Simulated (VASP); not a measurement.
# Ir (P6_3/mmc) in VASP: a series of runs

Ir is run at these levels: PBEsol; tasks: vibrations by perturbation theory, elastic constants.

Everything below comes from runs of VASP 6.6.1. Logs are shortened: lines on timing, memory, paths and dates and some standing lists are left out, and cuts for length are marked.

## 1. The cell of the first run

The structure is hexagonal, space group P6_3/mmc (No. 194). Conventional cell: a = 2.740 Å, b = 2.740 Å, c = 4.438 Å, α = 90.00°, β = 90.00°, γ = 120.00°. Ir (site symmetry -6m2) has 12 Ir at 2.72 to 2.74 Å within 3.6 Å.

This isn't the form of Ir at room conditions, which is fcc.

## 2. Vibrations by perturbation theory, PBEsol (14.42 Å³/atom)

Contents of INCAR:

```
  PREC = Accurate
  ENCUT = 500
  EDIFF = 1E-8
  ISMEAR = -1
  SIGMA = 0.15
  LREAL = False
  LASPH = True
  NELM = 120
  ALGO = Normal
  ISIF = 2
  LWAVE = False
  LCHARG = True
  GGA = PS
  NBANDS = 16
  IBRION = 8
  NSW = 1
  GGA_COMPAT = False
```

Contents of KPOINTS:

```
Automatic mesh
0
Gamma
  18 18 10
```

Contents of POSCAR:

```
Ir
1.0
    2.7398698458      0.0000000000      0.0000000000
   -1.3699349229      2.3727968895      0.0000000000
    0.0000000000      0.0000000000      4.4375127059
Ir
2
Direct
    0.6666666667      0.3333333333      0.7500000000
    0.3333333333      0.6666666667      0.2500000000
```

Potentials or basis: VASP PAW PBE potentials, release 64 (Ir).

Command:

```sh
$ cat potpaw_PBE.64/Ir/POTCAR > POTCAR
$ mpirun -np 1 vasp_std > vasp.out
```

OUTCAR:

```text
PREC = Accurate
   ENCUT = 500
   EDIFF = 1E-8
   ISMEAR = -1
   LREAL = False
   LASPH = True
   NELM = 120
   ISIF = 2
   GGA = PS
   IBRION = 8
   NSW = 1

 ion  position               nearest neighbor table
   1  0.667  0.333  0.750-   2 2.72   2 2.72   2 2.72   2 2.72   2 2.72   2 2.72
   2  0.333  0.667  0.250-   1 2.72   1 2.72   1 2.72   1 2.72   1 2.72   1 2.72

  LATTYP: Found a hexagonal cell.
 ALAT       =     2.7398698458
 C/A-ratio  =     1.6196071185

  Lattice vectors:

 A1 = (   2.7398698458,   0.0000000000,   0.0000000000)
 A2 = (  -1.3699349229,   2.3727968895,   0.0000000000)
 A3 = (   0.0000000000,   0.0000000000,   4.4375127059)

Analysis of symmetry for initial positions (statically):
=====================================================================
 Subroutine PRICEL returns:
 Original cell was already a primitive cell.

 Routine SETGRP: Setting up the symmetry group for a
 hexagonal supercell.

 Subroutine GETGRP returns: Found 24 space group operations
 (whereof 12 operations were pure point group operations)
 out of a pool of 24 trial point group operations.

The static configuration has the point symmetry D_3d.
 The point group associated with its full space group is D_6h.

Analysis of symmetry for dynamics (positions and initial velocities):
=====================================================================
 Subroutine PRICEL returns:
 Original cell was already a primitive cell.

 Routine SETGRP: Setting up the symmetry group for a
 hexagonal supercell.

 Subroutine GETGRP returns: Found 24 space group operations
 (whereof 12 operations were pure point group operations)
 out of a pool of 24 trial point group operations.

The dynamic configuration has the point symmetry D_3d.
 The point group associated with its full space group is D_6h.

 Subroutine INISYM returns: Found 24 space group operations
 (whereof 12 operations are pure point group operations),
 and found     1 'primitive' translations

[... 623 lines left out ...]
      direct lattice vectors                 reciprocal lattice vectors
     2.739869846  0.000000000  0.000000000     0.364980841  0.210721787  0.000000000
    -1.369934923  2.372796890  0.000000000     0.000000000  0.421443573  0.000000000
     0.000000000  0.000000000  4.437512706     0.000000000  0.000000000  0.225351467

 POSITION                                       TOTAL-FORCE (eV/Angst)
 -----------------------------------------------------------------------------------
      1.36993      0.79093      3.32813         0.000000     -0.000000      0.000000
     -0.00000      1.58186      1.10938        -0.000000      0.000000      0.000000
 -----------------------------------------------------------------------------------
    total drift:                                0.000000     -0.000000     -0.000000

  FREE ENERGIE OF THE ION-ELECTRON SYSTEM (eV)
  ---------------------------------------------------
  free  energy   TOTEN  =       -19.5615874083 eV

  energy  without entropy=      -19.3827074385  energy(sigma->0) =      -19.47214742

[... ionic steps 2 to 3 ...]

--------------------------------------- Ionic step        4  -------------------------------------------

------------------------ aborting loop because EDIFF is reached ----------------------------------------

[... ionic steps 5 to 5 ...]

--------------------------------------- Ionic step        6  -------------------------------------------

 Free energy of the ion-electron system (eV)
  ---------------------------------------------------
  ---------------------------------------------------
  free energy    TOTEN  =        -0.21318227 eV

  energy without entropy =       -0.21318227

------------------------ aborting loop because EDIFF is reached ----------------------------------------

 INTERNAL STRAIN TENSOR  FOR ION    1  DIRECTION 3   (eV/Angst):
 -----------------------------------------------------------------------------
     0.06155  0.00000  0.00000
     0.00000  0.06155 -0.00000
     0.00000  0.00000 -0.11352

 INTERNAL STRAIN TENSOR FOR ION    2 for displacements in x,y,z  (eV/Angst):
          X           Y           Z          XY          YZ          ZX
  --------------------------------------------------------------------------------
  x    -0.00000     0.00000     0.00000    -1.21177     0.00000     0.00000
  y    -1.21177     1.21177     0.00000     0.00000     0.00000     0.00000
  z     0.00000     0.00000     0.00000     0.00000     0.00000     0.00000

 SECOND DERIVATIVES (NOT SYMMETRIZED)
 ------------------------------------
               1X          1Y          1Z          2X          2Y          2Z
  1X    -4.869023    0.000000    0.000000    4.869023    0.000000    0.000000
  1Y     0.000000   -4.869023    0.000000    0.000000    4.869023    0.000000
  1Z     0.000000    0.000000  -12.969724    0.000000    0.000000   12.969724
  2X     4.869023    0.000000    0.000000   -4.869023    0.000000    0.000000
  2Y     0.000000    4.869023    0.000000    0.000000   -4.869023    0.000000
  2Z     0.000000    0.000000   12.969724    0.000000    0.000000  -12.969724

 Eigenvectors and eigenvalues of the dynamical matrix
 ----------------------------------------------------

   1 f  =    5.742907 THz    36.083750 2PiTHz  191.562766 cm-1    23.750745 meV
             X         Y         Z           dx          dy          dz
      1.369935  0.790932  3.328135     0.000000    0.000000   -0.707107
     -0.000000  1.581865  1.109378     0.000000    0.000000    0.707107
[... 16 lines left out ...]
   5 f  =    0.000000 THz     0.000000 2PiTHz    0.000000 cm-1     0.000000 meV
             X         Y         Z           dx          dy          dz
      1.369935  0.790932  3.328135     0.000000    0.000000    0.707107
     -0.000000  1.581865  1.109378     0.000000    0.000000    0.707107

   6 f/i=    0.000000 THz     0.000000 2PiTHz    0.000001 cm-1     0.000000 meV
             X         Y         Z           dx          dy          dz
      1.369935  0.790932  3.328135     0.000000    0.707107    0.000000
     -0.000000  1.581865  1.109378     0.000000    0.707107    0.000000

--------------------------------------------------------------------------------------------------------

 ELASTIC MODULI CONTR FROM IONIC RELAXATION (kBar)
 Direction    XX          YY          ZZ          XY          YZ          ZX
 --------------------------------------------------------------------------------
 XX         -16.7485     16.7485      0.0000     -0.0000     -0.0000     -0.0000
 YY          16.7485    -16.7485     -0.0000      0.0000     -0.0000     -0.0000
 ZZ           0.0000     -0.0000     -0.0000      0.0000      0.0000      0.0000
 XY          -0.0000      0.0000      0.0000    -16.7485      0.0000      0.0000
 YZ          -0.0000     -0.0000      0.0000      0.0000     -0.0000     -0.0000
 ZX          -0.0000     -0.0000      0.0000      0.0000     -0.0000     -0.0000
 --------------------------------------------------------------------------------
```

OSZICAR:

```text
N       E                     dE             d eps       ncg     rms          rms(c)
DAV:   1     0.137675056386E+03    0.13768E+03   -0.82473E+03  7112   0.109E+03
DAV:   2    -0.171393241634E+02   -0.15481E+03   -0.13941E+03  7112   0.304E+02
[... 45 lines left out ...]
RMM:   9    -0.213182622398E+00   -0.10470E-05   -0.68407E-08 18274   0.737E-04    0.126E-04
RMM:  10    -0.213182582221E+00    0.40177E-07   -0.17424E-07 18010   0.286E-04    0.558E-05
RMM:  11    -0.213182383916E+00    0.19830E-06   -0.28869E-07 17647   0.142E-04    0.925E-06
RMM:  12    -0.213182280095E+00    0.10382E-06    0.40634E-08 18922   0.485E-05    0.233E-06
RMM:  13    -0.213182268189E+00    0.11906E-07   -0.16260E-08 18391   0.246E-05    0.814E-07
RMM:  14    -0.213182272219E+00   -0.40303E-08   -0.48814E-08 13723   0.204E-05    0.591E-07
 Linear response finished
```

stdout:

```text
POSCAR found type information on POSCAR Ir
 POSCAR found :  1 types and       2 ions
 scaLAPACK will be used
 -----------------------------------------------------------------------------
|                                                                             |
|                                                                             |
|     You enforced a specific xc type in the INCAR file but a different       |
|     I HOPE YOU KNOW WHAT YOU ARE DOING!                                     |
|                                                                             |
 -----------------------------------------------------------------------------

 LDA part: xc-table for (Slater+PW92), standard interpolation
 POSCAR, INCAR and KPOINTS ok, starting setup
 FFT: planning ... GRIDC
 FFT: planning ... GRID_SOFT
 FFT: planning ... GRID
 WAVECAR not read
 entering main loop
 Linear response reoptimize wavefunctions to high precision
 Linear response DOF=           2
 Linear response progress:
 first order change of Fermi-energy  -0.11588E-04
 force on displaced ion       1 direction 1 :  -4.869   0.001   0.000
 Linear response progress:
 first order change of Fermi-energy   0.21426E-03
 force on displaced ion       1 direction 3 :  -0.000   0.000 -12.970
 Linear response finished
```

Wall time 5.1 min (1 thread of Intel Xeon 6975P-C (Granite Rapids), shared host); peak memory 0.84 GiB.

Results:

```yaml
Highest_phonon_frequency_at_Γ: 192 cm⁻¹
```

Phonon frequencies in cm⁻¹ (negative: imaginary):
```csv
q point,frequencies
"(0.000, 0.000, 0.000)",0 0 0 117 117 192
```

Caveat: the cell stands under pressure or tension, which shifts response properties; the PAW data sets were made with another functional, which shifts forces and pressure a little; spin-orbit coupling is left out, which moves the levels of the heavy elements.

## 3. Elastic constants, PBEsol

This run uses another cell than the first one, of 13.64 Å³/atom.

Contents of INCAR:

```
SYSTEM = Ir
PREC = Accurate ; ENCUT = 500
EDIFF = 1E-8 ; ISMEAR = -1
SIGMA = 0.15 ; LREAL = .False.
LASPH = .True. ; NELM = 120
ALGO = Normal ; ISIF = 3
LWAVE = .False. ; LCHARG = .False.
GGA = PS ; NBANDS = 16
IBRION = 6 ; NFREE = 2
POTIM = 0.015 ; NSW = 1
GGA_COMPAT = .False.
```

Contents of KPOINTS:

```
Automatic mesh
0
Gamma
  18 18 10
  0 0 0
```

Contents of POSCAR:

```
Ir
1.0
    2.6878620592      0.0000000000      0.0000000000
   -1.3439310296      2.3277568251      0.0000000000
    0.0000000000      0.0000000000      4.3596411672
Ir
2
Direct
    0.6666666667      0.3333333333      0.7500000000
    0.3333333333      0.6666666667      0.2500000000
```

Potentials or basis: VASP PAW PBE potentials, release 64 (Ir).

Command:

```sh
$ cat potpaw_PBE.64/Ir/POTCAR > POTCAR
$ mpirun -np 1 vasp_std > vasp.out
```

It took 18 min on 1 thread of Intel Xeon 6975P-C (Granite Rapids), shared host; peak memory 0.7 GiB.

It converged, with:

```yaml
Voigt_bulk_modulus: 463 GPa
Highest_phonon_frequency_at_Γ: 225 cm⁻¹
```

Phonon frequencies in cm⁻¹ (negative: imaginary):
```tsv
q point	frequencies
(0.000, 0.000, 0.000)	0 0 0 130 130 225
```

Elastic tensor in Voigt notation (GPa, in the Cartesian axes of the cell as first typed):
```
778 285 316   0   0   0
285 778 316   0   0   0
316 316 778   0   0   0
  0   0   0 120   0   0
  0   0   0   0 120   0
  0   0   0   0   0 246
```

Clamped-ion elastic tensor (GPa):
```
783 280 316   0   0   0
280 783 316   0   0   0
316 316 778   0   0   0
  0   0   0 120   0   0
  0   0   0   0 120   0
  0   0   0   0   0 251
```

On the elastic constants: the cell is under a pressure of 16.3 GPa, the mean of the first three numbers on OUTCAR's first "in kB" line. VASP's IBRION = 6 tables leave the pressure out of the nine constants of the upper-left block (C11, C12, …, C33). This is a convention, and it matters only for a stressed cell: the moduli and the test of stability need the slopes of stress against strain, which include it. So 16.3 GPa was added to those nine, and the others, such as C44, are unchanged. That makes C11 778 GPa in place of 762, and the Voigt bulk modulus 463 GPa in place of 447.

Caveat: the cell is under stress, which shifts elastic constants; the PAW data sets were made with another functional, which shifts forces and pressure a little; spin-orbit coupling is left out, which moves the levels of the heavy elements.

(Continued in part 2 of 2.)
